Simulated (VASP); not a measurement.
Runs of VASP 6.6.1 on RaF2. The structure is that of space group Fm-3m (No. 225), or close to it. The cells are those of the table. 

```tsv
cell	smearing	gap on the mesh (eV)	pressure (GPa)
a = 4.556 Å, angles 60.0°, 3 atoms	gaussian 0.02 eV	5.96	-0.2
a = 4.577 Å, angles 60.0°, 3 atoms	gaussian 0.1 eV	(a)	-0.8
a = 4.570 Å, angles 60.0°, 3 atoms	gaussian 0.1 eV	5.92	-0.6
a = 4.556 Å, angles 60.0°, 3 atoms	gaussian 0.1 eV	5.96	-0.2
```

Alike in all rows: task single point; level PBE; potentials or basis VASP PAW PBE potentials, release 64 (Ra_sv, F); no spin polarisation; k mesh 6 × 6 × 6; cutoff (eV) 600.

Question: Fill in the values left out.

Answer: (a) 5.91.

Caveats: spin-orbit coupling is left out, which moves the levels of the heavy elements.

A k mesh can miss the band edges, and the runs leave out spin-orbit coupling on Ra.

Time and hardware: 4 timed runs behind this (PBE single point; inputs of 3 atoms) took 76 to 99 s of wall time each, on one MPI rank of Intel Xeon 8259CL. Launch command: `mpirun -np 1 vasp_std > vasp.out`. The hosts were shared, so the times are rough.
